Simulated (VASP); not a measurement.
Here is a VASP 6.6.1 calculation.

File INCAR:

```
SYSTEM = MoS2
ALGO = Normal
EDIFF = 1E-6
ENCUT = 400
GGA = PS
GGA_COMPAT = .FALSE.
ISIF = 2
ISMEAR = 0
LASPH = .TRUE.
LCHARG = .FALSE.
LREAL = .FALSE.
LWAVE = .FALSE.
NBANDS = 20
NELM = 120
NELMDL = -8
PREC = Accurate
SIGMA = 0.05
```

KPOINTS

```
k-points
0
G
  12 12 1
  0 0 0
```

POSCAR

```
MoS2
1.0
    3.1600000000      0.0000000000      0.0000000000
   -1.5800000000      2.7366402760      0.0000000000
    0.0000000000      0.0000000000     18.0000000000
Mo S
1 2
Direct
    0.0000000000      0.0000000000      0.5000000000
    0.3333333333      0.6666666667      0.5862036280
    0.3333333333      0.6666666667      0.4137963720
```

Potentials or basis: VASP PAW PBE potentials, release 64 (Mo_sv, S).

Launch:

```console
$ cat potpaw_PBE.64/Mo_sv/POTCAR potpaw_PBE.64/S/POTCAR > POTCAR
$ mpirun -np 1 vasp_std > vasp.out
```

What does it give for the largest force?

0.005 eV/Å.

Predict the band gap on the k mesh.

1.73 eV (least direct gap 1.74 eV).

Forces on the atoms (eV/Å):
```
Mo   0.000  0.000  0.000
S    0.000  0.000  0.005
S    0.000  0.000 -0.005
```

Caveat: the PAW data sets were made with another functional, which shifts forces and pressure a little.

Time and hardware: the PBEsol single point behind this (3 atoms in its input) needed 51 s of wall time on one MPI rank of Intel Xeon 8481C. The host was shared with other jobs.
